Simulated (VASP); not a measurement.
# SmBeB4 (P4/mmm) in VASP: notebook, part 2 of 2

VASP 6.6.1. The steps go on from the part before.

## (3) Single point, PBE

This run uses another cell than the first one, of 11.86 Å³/atom.

INCAR reads:

```
SYSTEM = SmBeB4
ALGO     = All            ! electronic algorithm
EDIFF    = 1E-6           ! SCF threshold, eV
ENCUT    = 690            ! plane-wave cutoff, eV
GGA      = PE             ! functional
GGA_COMPAT= .False.      
ISEARCH  = 1            
ISIF     = 2              ! what is computed and relaxed
ISMEAR   = 0              ! smearing method
KPAR     = 4            
LASPH    = .True.         ! aspherical terms in the spheres
LCHARG   = .False.        ! write CHGCAR
LMAXMIX  = 6              ! l up to which the mixer works
LREAL    = .False.        ! projectors in reciprocal space
LWAVE    = .False.        ! write WAVECAR
NBANDS   = 24             ! bands
NELM     = 300            ! most SCF steps
PREC     = Accurate       ! precision mode
SIGMA    = 0.1            ! smearing width, eV
```

KPOINTS reads:

```
k-points
0
Gamma
  12 12 6
  0 0 0
```

POSCAR reads:

```
SmBeB4
1.0
    3.4472094862      0.0000000000      0.0000000000
    0.0000000000      3.4472094862      0.0000000000
    0.0000000000      0.0000000000      5.9894096027
Sm Be B
1 1 4
Direct
    0.0000000000      0.0000000000      0.0000000000
    0.5000000000      0.5000000000      0.5000000000
    0.5000000000      0.0000000000      0.6432991530
    0.0000000000      0.5000000000      0.3567008470
    0.5000000000      0.0000000000      0.3567008470
    0.0000000000      0.5000000000      0.6432991530
```

Potentials or basis: VASP PAW PBE potentials, release 64 (Sm, Be, B).

Run with:

```console
cat potpaw_PBE.64/Sm/POTCAR potpaw_PBE.64/Be/POTCAR potpaw_PBE.64/B/POTCAR > POTCAR
mpirun -np 4 vasp_std > vasp.out
```

OUTCAR:

```text
SYSTEM = SmBeB4
   EDIFF = 1E-6
   ENCUT = 690
   GGA = PE
   ISIF = 2
   ISMEAR = 0
   LASPH = .True.
   LREAL = .False.
   NELM = 300
   PREC = Accurate

 ion  position               nearest neighbor table
   1  0.000  0.000  0.000-   3 2.75   4 2.75   5 2.75   6 2.75   4 2.75   6 2.75   3 2.75   5 2.75

   2  0.500  0.500  0.500-   3 1.93   4 1.93   5 1.93   6 1.93   3 1.93   5 1.93   4 1.93   6 1.93

   3  0.500  0.000  0.643-   5 1.72   2 1.93   2 1.93   1 2.75   1 2.75
   4  0.000  0.500  0.357-   6 1.72   2 1.93   2 1.93   1 2.75   1 2.75
   5  0.500  0.000  0.357-   3 1.72   2 1.93   2 1.93   1 2.75   1 2.75
   6  0.000  0.500  0.643-   4 1.72   2 1.93   2 1.93   1 2.75   1 2.75

  LATTYP: Found a simple tetragonal cell.
 ALAT       =     3.4472094862
 C/A-ratio  =     1.7374660944

  Lattice vectors:

 A1 = (   3.4472094862,   0.0000000000,   0.0000000000)
 A2 = (   0.0000000000,   3.4472094862,   0.0000000000)
 A3 = (   0.0000000000,   0.0000000000,   5.9894096027)

Analysis of symmetry for initial positions (statically):
=====================================================================
[... 177 lines left out ...]
  free energy    TOTEN  =       -31.01109654 eV

  energy without entropy =      -30.85845875  energy(sigma->0) =      -30.93477764

 E-fermi :   4.3231     XC(G=0): -10.8075

 val. band max:        4.3195127312   @ k =   0.3333   0.0833   0.0000
 cond. band min:       4.3210660780   @ k =   0.5000   0.5000   0.1667
 fundamental gap:      0.0015533468
 Fermi energy:         4.3230710660

 k-point     1 :       0.0000    0.0000    0.0000
  band No.  band energies     occupation
      1     -34.8484      2.00000
      2     -14.6858      2.00000
      3     -14.1610      2.00000
      4     -14.1610      2.00000
      5      -8.1976      2.00000
      6      -2.3663      2.00000
[... 637 lines left out ...]
     23       8.7824      0.00000
     24       9.8003      0.00000

 [... further k-points ...]
[... 5 lines left out ...]
  --------------------------------------------------------------------------------------
  -------------------------------------------------------------------------------------
  Total       -2.2151139     -2.2151139     -1.8761213      0.0000000      0.0000000     -0.0000000
  in kB      -49.8640191    -49.8640191    -42.2330196      0.0000000      0.0000000     -0.0000000
  external PRESSURE =     -47.3203526 kB  Pullay stress =       0.0000000 kB

 VOLUME and BASIS-vectors are now :
 -----------------------------------------------------------------------------
  energy-cutoff  :      690.00
  volume of cell :       71.17
      direct lattice vectors                 reciprocal lattice vectors
     3.447209486  0.000000000  0.000000000     0.290089710  0.000000000  0.000000000
     0.000000000  3.447209486  0.000000000     0.000000000  0.290089710  0.000000000
     0.000000000  0.000000000  5.989409603     0.000000000  0.000000000  0.166961365

 POSITION                                       TOTAL-FORCE (eV/Angst)
 -----------------------------------------------------------------------------------
      0.00000      0.00000      0.00000        -0.000000      0.000000     -0.000000
      1.72360      1.72360      2.99470        -0.000000      0.000000     -0.000000
      1.72360      0.00000      3.85298        -0.000000      0.000000      0.284594
      0.00000      1.72360      2.13643         0.000000      0.000000     -0.284594
      1.72360      0.00000      2.13643         0.000000     -0.000000     -0.284594
      0.00000      1.72360      3.85298        -0.000000      0.000000      0.284594
 -----------------------------------------------------------------------------------
    total drift:                                0.000000     -0.000000     -0.000000

  FREE ENERGIE OF THE ION-ELECTRON SYSTEM (eV)
  ---------------------------------------------------
  free  energy   TOTEN  =       -31.0110965366 eV

  energy  without entropy=      -30.8584550098  energy(sigma->0) =      -30.93477577
```

OSZICAR:

```text
N       E                     dE             d eps       ncg     rms           ort
DAV:   1     0.178756949534E+03    0.17876E+03   -0.15777E+04  2688   0.642E+03
DAV:   2    -0.855029933513E+01   -0.18731E+03   -0.15646E+03  2688   0.443E+02
DAV:   3    -0.395333608847E+02   -0.30983E+02   -0.28090E+02  2688   0.135E+02
[... 16 lines left out ...]
CGA: 160    -0.310110901324E+02   -0.27447E-05   -0.27488E-05  2688   0.158E-04   0.112E-06
CGA: 161    -0.310110911997E+02   -0.10673E-05   -0.10996E-05  2688   0.257E-04   0.613E-06
CGA: 162    -0.310110929980E+02   -0.17983E-05   -0.17652E-05  2688   0.112E-04  -0.762E-06
CGA: 163    -0.310110948510E+02   -0.18530E-05   -0.19303E-05  2688   0.367E-04  -0.117E-05
CGA: 164    -0.310110959601E+02   -0.11090E-05   -0.11463E-05  2688   0.846E-05   0.331E-06
CGA: 165    -0.310110965366E+02   -0.57658E-06   -0.59196E-06  2688   0.136E-04   0.397E-06
   1 F= -.31011097E+02 E0= -.30934776E+02  d E =-.152642E+00
```

stdout:

```text
POSCAR found type information on POSCAR SmBeB
 POSCAR found :  3 types and       6 ions
 scaLAPACK will be used
 LDA part: xc-table for (Slater+PW92), standard interpolation
 POSCAR, INCAR and KPOINTS ok, starting setup
[... 96 lines left out ...]
 gam= 0.871 trial= 0.142  step=  0.1875 mean=  0.1424
 gam= 1.715 g(H,U,f)=  0.434E+00 0.128E+01 0.104E+00 ort(H,U,f) = 0.230E+00-0.169E+00 0.984E-03
 gam= 1.715 trial= 0.147  step=  0.0573 mean=  0.1469
 gam= 0.355 g(H,U,f)=  0.281E+00 0.338E+00 0.257E-01 ort(H,U,f) = 0.452E+00-0.374E+00 0.101E-01
 gam= 0.355 trial= 0.138  step=  0.1997 mean=  0.1379
 gam= 3.413 g(H,U,f)=  0.302E+00 0.177E+01 0.135E+00 ort(H,U,f) = 0.221E+00-0.245E+00-0.129E-01
 gam= 3.413 trial= 0.144  step=  0.0759 mean=  0.1441
 gam= 0.606 g(H,U,f)=  0.248E+
```

Run time: 15 min. Hardware: 4 MPI ranks of Intel Xeon Platinum 8259CL at 2.50GHz (Skylake/Cascade Lake), shared host; peak memory 0.71 GiB.

Results:

```
Free energy            : -31.0111 eV
Pressure               : -4.7 GPa
Largest force          : 0.285 eV/Å
Band gap on the k mesh : zero (bands 15 and 16 overlap by 0.11 eV)
```

Forces in eV/Å, atoms in the order of the input:
```
Sm   0.000  0.000  0.000
Be   0.000  0.000  0.000
B    0.000  0.000  0.285
B    0.000  0.000 -0.285
B    0.000  0.000 -0.285
B    0.000  0.000  0.285
```

Stress tensor (GPa, compression positive):
```
-4.99  0.00  0.00
 0.00 -4.99  0.00
 0.00  0.00 -4.22
```

Levels at points of the mesh, in eV from the Fermi level:
```tsv
k point	band 11	band 12	band 13	band 14	band 15	band 16	band 17	band 18	band 19	band 20
(0.00, 0.00, 0.00)	-0.88	-0.55	-0.04	-0.04	0.09	0.12	0.13	0.13	0.37	0.37
(0.50, 0.00, 0.00)	-1.62	-0.35	-0.22	-0.05	-0.02	0.03	0.19	0.26	0.31	0.85
(0.50, 0.50, 0.00)	-3.47	-0.63	-0.63	-0.45	0.00	0.00	0.10	0.13	0.13	0.53
(0.00, 0.00, 0.50)	-1.21	-0.42	-0.38	-0.18	-0.18	0.02	0.02	0.12	0.19	1.67
(0.50, 0.00, 0.50)	-0.85	-0.18	-0.14	-0.06	-0.03	0.01	0.11	0.20	0.30	0.60
(0.50, 0.50, 0.50)	-2.54	-1.88	-1.88	-1.88	-0.01	-0.01	0.01	0.13	0.23	0.23
```

Caveat: the cell stands under tension; spin-orbit coupling is left out, which moves the levels of the heavy elements; semilocal functionals describe open f shells poorly, which spoils levels, moments and volumes.
